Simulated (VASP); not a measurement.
# TaTe in VASP: further runs, part 2 of 2

VASP 6.6.1.

## (3) Single point, PBE, collinear spin

INCAR

```
SYSTEM = TaTe
PREC = Accurate
ENCUT = 520
EDIFF = 1E-6
ISMEAR = 0
SIGMA = 0.05
LREAL = .FALSE.
LASPH = .TRUE.
NELM = 150
ALGO = Normal
ISIF = 2
LWAVE = .FALSE.
LCHARG = .FALSE.
ISPIN = 2
MAGMOM = 1.39 0
LORBIT = 11
LMAXMIX = 4
GGA = PE
NBANDS = 20
```

KPOINTS

```
Automatic mesh
0
G
  10 10 10
  0 0 0
```

POSCAR

```
TaTe
1.0
    0.0315992787      3.1599278669      3.1599278669
    3.1599278669      0.0315992787      3.1599278669
    3.1915271456      3.1915271456      0.0000000000
Ta Te
1 1
Direct
    0.0000000000      0.0000000000      0.0000000000
    0.2500000000      0.2500000000      0.2500000000
```

Potentials or basis: VASP PAW PBE potentials, release 64 (Ta_pv, Te).

Launch:

```bash
> cat potpaw_PBE.64/Ta_pv/POTCAR potpaw_PBE.64/Te/POTCAR > POTCAR
> mpirun -np 1 vasp_std > vasp.out
```

OUTCAR:

```text
SYSTEM = TaTe
   PREC = Accurate
   ENCUT = 520
   EDIFF = 1E-6
   ISMEAR = 0
   LREAL = .FALSE.
   LASPH = .TRUE.
   NELM = 150
   ISIF = 2
   ISPIN = 2
   LORBIT = 11
   GGA = PE

 ion  position               nearest neighbor table
   1  0.000  0.000  0.000-   2 2.72   2 2.72   2 2.75   2 2.75
   2  0.250  0.250  0.250-   1 2.72   1 2.72   1 2.75   1 2.75

  LATTYP: Found a body centered orthorhombic cell.
 ALAT       =     4.4241247170
 B/A-ratio  =     1.0202020202
 C/A-ratio  =     1.4284985479

  Lattice vectors:

 A1 = (   3.1599278669,   0.0315992787,  -3.1599278669)
 A2 = (  -3.1599278669,  -0.0315992787,  -3.1599278669)
 A3 = (   0.0315992787,   3.1599278669,   3.1599278669)

Analysis of symmetry for initial positions (statically):
=====================================================================
 Subroutine PRICEL returns:
 Original cell was already a primitive cell.

 Routine SETGRP: Setting up the symmetry group for a
 body centered orthorhombic supercell.

 Subroutine GETGRP returns: Found  4 space group operations
 (whereof  4 operations were pure point group operations)
 out of a pool of  8 trial point group operations.

The static configuration has the point symmetry C_2v.

Analysis of symmetry for dynamics (positions and initial velocities):
=====================================================================
 Subroutine PRICEL returns:
 Original cell was already a primitive cell.

 Routine SETGRP: Setting up the symmetry group for a
 body centered orthorhombic supercell.

 Subroutine GETGRP returns: Found  4 space group operations
 (whereof  4 operations were pure point group operations)
 out of a pool of  8 trial point group operations.

The dynamic configuration has the point symmetry C_2v.

Analysis of structural, dynamic, and magnetic symmetry:
=====================================================================
 Subroutine PRICEL returns:
 Original cell was already a primitive cell.

 Routine SETGRP: Setting up the symmetry group for a
[... 150 lines left out ...]
  ---------------------------------------------------
  free energy    TOTEN  =       -13.04412811 eV

  energy without entropy =      -13.04107423  energy(sigma->0) =      -13.04260117

 E-fermi :   4.6843     XC(G=0):  -9.3263

 val. band max:        4.6807726472   @ k =   0.5000   0.0000   0.4000
 cond. band min:       4.7125798838   @ k =  -0.2000  -0.0000   0.3000
 fundamental gap:      0.0318072366
 Fermi energy:         4.6843257438

 spin component 1

 k-point     1 :       0.0000    0.0000    0.0000
  band No.  band energies     occupation
      1     -30.5138      1.00000
      2     -30.5115      1.00000
      3     -30.5082      1.00000
      4      -8.0903      1.00000
      5       0.6389      1.00000
      6       0.6585      1.00000
[... 541 lines left out ...]
     19      16.5894      0.00000
     20      17.3699      0.00000

 [... further k-points ...]

 spin component 2

 k-point     1 :       0.0000    0.0000    0.0000
  band No.  band energies     occupation
      1     -29.6322      1.00000
      2     -29.6320      1.00000
      3     -29.6301      1.00000
      4      -7.9424      1.00000
      5       1.0241      1.00000
      6       1.0440      1.00000
[... 541 lines left out ...]
     19      17.1384      0.00000
     20      18.0186      0.00000

 [... further k-points ...]

------------------------ aborting loop because EDIFF is reached ----------------------------------------

  FORCE on cell =-STRESS in cart. coord.  units (eV):
  Direction    XX          YY          ZZ          XY          YZ          ZX
  --------------------------------------------------------------------------------------
  -------------------------------------------------------------------------------------
  Total        0.0138682      0.0138682      0.0241012     -0.4369911      0.0000000      0.0000000
  in kB        0.3521372      0.3521372      0.6119707    -11.0959669      0.0000000      0.0000000
  external PRESSURE =       0.4387483 kB  Pullay stress =       0.0000000 kB

 VOLUME and BASIS-vectors are now :
 -----------------------------------------------------------------------------
  energy-cutoff  :      520.00
  volume of cell :       63.10
      direct lattice vectors                 reciprocal lattice vectors
     0.031599279  3.159927867  3.159927867    -0.159829758  0.159829758  0.158231460
     3.159927867  0.031599279  3.159927867     0.159829758 -0.159829758  0.158231460
     3.191527146  3.191527146  0.000000000     0.156664812  0.156664812 -0.158231460

 POSITION                                       TOTAL-FORCE (eV/Angst)
 -----------------------------------------------------------------------------------
      0.00000      0.00000      0.00000         0.000000      0.000000      0.271100
      1.59576      1.59576      1.57996        -0.000000     -0.000000     -0.271100
 -----------------------------------------------------------------------------------
    total drift:                                0.000000      0.000000      0.000268

  FREE ENERGIE OF THE ION-ELECTRON SYSTEM (eV)
  ---------------------------------------------------
  free  energy   TOTEN  =       -13.0441281068 eV

  energy  without entropy=      -13.0410742342  energy(sigma->0) =      -13.04260117

 total charge

# of ion       s       p       d       tot
------------------------------------------
    1        0.281   6.062   2.436   8.778
    2        1.324   2.094   0.094   3.512
--------------------------------------------------
tot          1.605   8.155   2.530  12.291

 magnetization (x)

# of ion       s       p       d       tot
------------------------------------------
    1        0.049   0.013   1.343   1.406
    2       -0.013  -0.074   0.053  -0.034
--------------------------------------------------
tot          0.036  -0.061   1.397   1.372
```

stdout:

```text
POSCAR found type information on POSCAR TaTe
 POSCAR found :  2 types and       2 ions
 scaLAPACK will be used
 LDA part: xc-table for (Slater+PW92), standard interpolation
 POSCAR, INCAR and KPOINTS ok, starting setup
 FFT: planning ... GRIDC
 FFT: planning ... GRID_SOFT
 FFT: planning ... GRID
 WAVECAR not read
 entering main loop
```

Wall time 4.3 min (1 thread of Intel Xeon Platinum 8488C (Sapphire Rapids), shared host); peak memory 0.48 GiB.

What came out:

```yaml
Free_energy: -13.0441 eV
Pressure: 0.0 GPa
Largest_force: 0.271 eV/Å
Net_moment: 2.07 μB per cell
Site_moments: Ta +1.41; Te -0.03 μB
Valence_electrons_inside_the_program's_atomic_spheres: Ta 8.78; Te 3.51
```

Forces on the atoms (eV/Å):
```
Ta   0.000  0.000  0.271
Te   0.000  0.000 -0.271
```

Levels at points of the mesh, in eV from the Fermi level:
Spin up:
```
           k point  band 6  band 7  band 8  band 9  band 10  band 11  band 12  band 13  band 14  band 15
(0.00, 0.00, 0.00)   -4.03   -4.00   -0.51   -0.51     0.56     4.10     4.13     4.16     4.99     5.14
(0.50, 0.00, 0.00)   -3.81   -3.78   -0.27   -0.25    -0.20     1.83     1.92     2.52     7.02     7.04
(0.50, 0.50, 0.00)   -3.42   -3.37   -1.26   -0.83     0.06     0.66     0.78     5.11     5.52     8.51
(0.00, 0.00, 0.50)   -3.80   -3.77   -0.28   -0.24    -0.23     1.92     2.01     2.60     7.07     7.10
(0.50, 0.00, 0.50)   -3.40   -3.39   -1.26   -0.83     0.06     0.72     0.72     5.16     5.48     8.49
```
Spin down:
| k point | band 4 | band 5 | band 6 | band 7 | band 8 | band 9 | band 10 | band 11 |
| --- | --- | --- | --- | --- | --- | --- | --- | --- |
| (0.00, 0.00, 0.00) | -12.63 | -3.66 | -3.64 | -3.62 | 0.99 | 0.99 | 1.13 | 4.62 |
| (0.50, 0.00, 0.00) | -11.95 | -5.05 | -3.39 | -3.37 | 0.59 | 1.17 | 1.22 | 2.51 |
| (0.50, 0.50, 0.00) | -11.74 | -5.27 | -3.15 | -3.10 | -0.61 | 0.47 | 1.54 | 1.62 |
| (0.00, 0.00, 0.50) | -11.99 | -5.07 | -3.39 | -3.37 | 0.62 | 1.16 | 1.21 | 2.59 |
| (0.50, 0.00, 0.50) | -11.74 | -5.27 | -3.13 | -3.12 | -0.61 | 0.47 | 1.58 | 1.58 |

Caveat: spin-orbit coupling is left out, which moves the levels of the heavy elements.
